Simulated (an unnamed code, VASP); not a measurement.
## Two plane-wave programs on WSeS

```xyz
3
Lattice="3.1238 0.0000 0.0000 -1.5619 2.7053 0.0000 0.0000 0.0000 24.5400" Properties=species:S:1:pos:R:3 pbc="T T T"
S     0.0000    0.0000   13.6053
W     0.0000    1.8036   15.1615
Se    0.0000    0.0000   16.8972
```

Alike in both runs: task single point; functional PBEsol; dispersion D3(BJ); k mesh 12 × 12 × 1; occupations gaussian, width 0.04 eV; no spin polarisation.

```csv
,VASP,unnamed code
version,VASP 6.6.1,unnamed code
potentials or method,"VASP PAW PBE potentials, release 64 (S, W_sv, Se), cutoff 400 eV","scalar-relativistic, plane waves, PAW"
valence electrons in the cell,26,36
```

```csv
,VASP,unnamed code,unnamed code less VASP
gap on the k mesh at the Fermi level (eV),1.70,1.70,-0.001
least direct gap on the mesh (eV),2.22,2.22,+0.001
rms of the force components (eV/Å),0.056,0.050,-0.0053
```

VASP's potentials were made for PBE, not for PBEsol, and the unnamed code warns of the same on its side. Atom by atom the forces differ by 0.028 eV/Å (rms over components). VASP's potentials hold 26 valence electrons a cell and the unnamed code's 36, so a difference there can come from the potentials and not from the codes.

Spin-orbit coupling is off throughout.

Cost of the runs:

- unnamed code: 9 s of wall time on 2 threads of an AMD EPYC 7R43 (Zen 3), started by `dft run input.yaml --threads 2 --pin off --max-ram 5120MiB --backend cpu --events-out ev --progress --plain --runs-dir out`.

Each run was timed once on a host shared with other jobs, which can slow it. A run may also have computed things that aren't shown. The unnamed code was a development build. These times show the scale of the cost.
